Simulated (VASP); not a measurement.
Set up this calculation in VASP 6.6.1, as the native input.

```
Task                   : single point
Functional             : PBE
Potentials or basis    : VASP PAW PBE potentials, release 64 (Re)
Cutoff                 : 600 eV
k mesh                 : 14 × 14 × 8
Occupations            : gaussian, width 0.1 eV
Spin                   : no spin polarisation
Dipole correction      : no
Further INCAR settings : ALGO = Normal; EDIFF = 1e-06; NBANDS = 14
```

The structure of Re lies in POSCAR:

```
Re
1.0
    2.8988400000      0.0000000000      0.0000000000
   -1.4494200000      2.5104691500      0.0000000000
    0.0000000000      0.0000000000      4.0437188209
Re
2
Direct
    0.3333333333      0.6666666667      0.2500000000
    0.6666666667      0.3333333333      0.7500000000
```

The input as run:

INCAR

```
SYSTEM = Re
PREC = Accurate
ENCUT = 600
EDIFF = 1E-6
ISMEAR = 0
SIGMA = 0.1
LREAL = .FALSE.
LASPH = .TRUE.
NELM = 120
ALGO = Normal
ISIF = 2
LWAVE = .FALSE.
LCHARG = .FALSE.
GGA = PE
NBANDS = 14
GGA_COMPAT = .FALSE.
```

KPOINTS

```
regular mesh
0
G
  14 14 8
  0 0 0
```

Potentials or basis: VASP PAW PBE potentials, release 64 (Re).

Launch:

```sh
$ cat potpaw_PBE.64/Re/POTCAR > POTCAR
$ mpirun -np 1 vasp_std > vasp.out
```

It gave:

```json
{"Pressure": "13.0 GPa", "Band gap on the k mesh": "zero (bands 7 and 8 overlap by 2.72 eV)"}
```

Caveat: the stress differs along the axes, from -3 to 45 GPa; spin-orbit coupling is left out, which moves the levels of the heavy elements.

It took 38 s on 1 thread of Intel Xeon 8481C, with other jobs on the host, peak memory 0.19 GiB.
